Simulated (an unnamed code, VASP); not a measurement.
**Two plane-wave programs on Sn**

```
Sn
1.0
     0.00000    3.52585    2.75016
     3.52585    0.00000    2.75016
     3.52585    3.52585    0.00000
Sn
2
Direct
  0.50000 0.50000 0.50000
  0.75000 0.75000 0.75000
```

Alike in both runs: task single point; functional r2SCAN; k mesh 14 × 14 × 14; occupations gaussian, width 0.15 eV; no spin polarisation.

```csv
,VASP,unnamed code
version,VASP 6.6.1,unnamed code
potentials or method,"VASP PAW PBE potentials, release 64 (Sn_d)","scalar-relativistic, plane waves, PAW"
plane-wave cutoff (eV),520,500
valence electrons in the cell,28,28
```

|  | VASP | unnamed code | unnamed code less VASP |
| --- | --- | --- | --- |
| gap on the k mesh at the Fermi level (eV) | none | none | - |
| pressure (GPa) | 0.7 | 0.7 | +0.02 |
| traceless stress, the component that is largest in VASP (GPa) | 2.96 | 2.97 | +0.008 |

VASP's potentials were made for PBE, not for r2SCAN. A gap of «none» marks a metal or a gap that the smearing closes. The functional is the same, so the differences come from potentials, cutoffs and numerics.

Time and hardware:

|  | VASP | unnamed code |
| --- | --- | --- |
| wall time | not given | 68 s |
| run on | 1 core | 1 thread |
| processor | Intel Xeon 6975P-C (Granite Rapids) | Intel Xeon at 2.5 GHz (Skylake/Cascade Lake) |
| launch command | `mpirun -np 1 vasp_std > vasp.out` | `dft run input.yaml --threads 1 --pin off --max-ram 2560MiB --backend cpu --events-out ev --progress --plain --runs-dir out` |

Each run was timed once on a shared host, so it is rough. A time includes anything else that the run computed. The unnamed code was a development build. These times show the scale of the cost.
